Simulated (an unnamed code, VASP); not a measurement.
## One calculation of GaN, two programs

```xyz
10
Lattice="3.2163 0.0000 0.0000 0.0000 3.2163 0.0000 0.0000 0.0000 25.2341" Properties=species:S:1:pos:R:3 pbc="T T T"
N     0.0000    1.6081    7.6402
N     1.6081    0.0000    9.7839
N     0.0000    1.6081   12.0388
N     1.6081    0.0000   14.3114
N     0.0000    1.6081   16.5916
Ga    1.6081    1.6081    8.5671
Ga    0.0000    0.0000   10.8721
Ga    1.6081    1.6081   13.1529
Ga    0.0000    0.0000   15.4288
Ga    1.6081    1.6081   17.7836
```

Alike in both runs: functional PBE; k mesh 8 × 8 × 1; occupations gaussian, width 0.05 eV; no spin polarisation.

The unnamed code relaxed the structure, and its values are those at the end. VASP's run is a single point on that final structure, the one shown.

|  | VASP | unnamed code |
| --- | --- | --- |
| version | VASP 6.6.1 | unnamed code |
| potentials or method | VASP PAW PBE potentials, release 64 (N, Ga_d) | scalar-relativistic, plane waves, PAW |
| plane-wave cutoff (eV) | 520 | 420 |
| valence electrons in the cell | 90 | 90 |

|  | VASP | unnamed code | unnamed code less VASP |
| --- | --- | --- | --- |
| gap on the k mesh at the Fermi level (eV) | none | none | - |
| rms of the force components (eV/Å) | 0.010 | 0.003 | -0.0064 |
| work function, face that differs most (eV) | 7.70 | 7.69 | -0.006 |

A gap of «none» marks a metal or a gap that the smearing closes. With one functional, cell and mesh, what is left measures potentials, basis and numerics. The unnamed code's warnings: xc potential rough in thin density.

Time and hardware:

- unnamed code: 264 s of wall time on 1 thread of an Intel Xeon at 2.7 GHz, started by `dft run input.yaml --threads 1 --pin off --max-ram 2560MiB --backend cpu --events-out ev --progress --plain --runs-dir out`.

Each time is that of a single run on a host shared with other jobs, which can slow it. The unnamed code's time covers its whole relaxation, of 6 steps. The unnamed code was a development build. These times show the scale of the cost.
